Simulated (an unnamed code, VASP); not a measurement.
## One calculation of Zn2S, two programs

```xyz
6
Lattice="3.9537 0.0000 0.0000 0.0000 3.9537 0.0000 0.0000 0.0000 5.8939" Properties=species:S:1:pos:R:3 pbc="T T T"
Zn    0.0000    0.0000    0.0000
Zn    1.9768    1.9768    0.0000
Zn    1.9768    0.0000    1.5451
Zn    0.0000    1.9768    4.3489
S     1.9768    0.0000    4.1371
S     0.0000    1.9768    1.7568
```

Change from the starting cell: species swapped into the Cu2Sb type (P4/nmm, No. 129).

Alike in both runs: task relaxation of cell and atoms; functional PBE; k mesh 4 × 4 × 4; occupations gaussian, width 0.1 eV; no spin polarisation.

|  | VASP | unnamed code |
| --- | --- | --- |
| version | VASP 6.6.1 | unnamed code |
| potentials or method | VASP PAW PBE potentials, release 64 (Zn, S), cutoff 600 eV | scalar-relativistic, plane waves, PAW |
| valence electrons in the cell | 60 | 60 |

The unnamed code gave:

| Item | Value |
| --- | --- |
| gap on the k mesh at the Fermi level, each at its own relaxed structure (eV) | none |
| relaxed volume (Å³/atom) | 18.65 |
| relaxed cell length with the largest relative difference (Å) | 8.756 |

What did VASP give for the same quantities?

gap on the k mesh at the Fermi level, each at its own relaxed structure (eV): none; relaxed volume (Å³/atom): 18.40; relaxed cell length with the largest relative difference (Å): 8.602.

A gap of «none» marks a metal or a gap that the smearing closes.

The k mesh is coarse, so the values compare programs but aren't converged. Noted on VASP's run: the volume moved by over 15 %.

Cost of the runs:

|  | VASP | unnamed code |
| --- | --- | --- |
| wall time | not given | 68 s |
| run on | 1 core | 1 thread |
| processor | Intel Xeon 6975P-C (Granite Rapids) | Intel Xeon 6975P-C (Granite Rapids) |
| launch command | `mpirun -np 1 vasp_std > vasp.out` | `dft run input.yaml --threads 1 --pin off --max-ram 2560MiB --backend cpu --events-out ev --progress --plain --runs-dir out` |

Each time is that of a single run on a host shared with other jobs, which can slow it. The unnamed code's time covers its whole relaxation, of 21 steps. The unnamed code was a development build. These times show the scale of the cost.
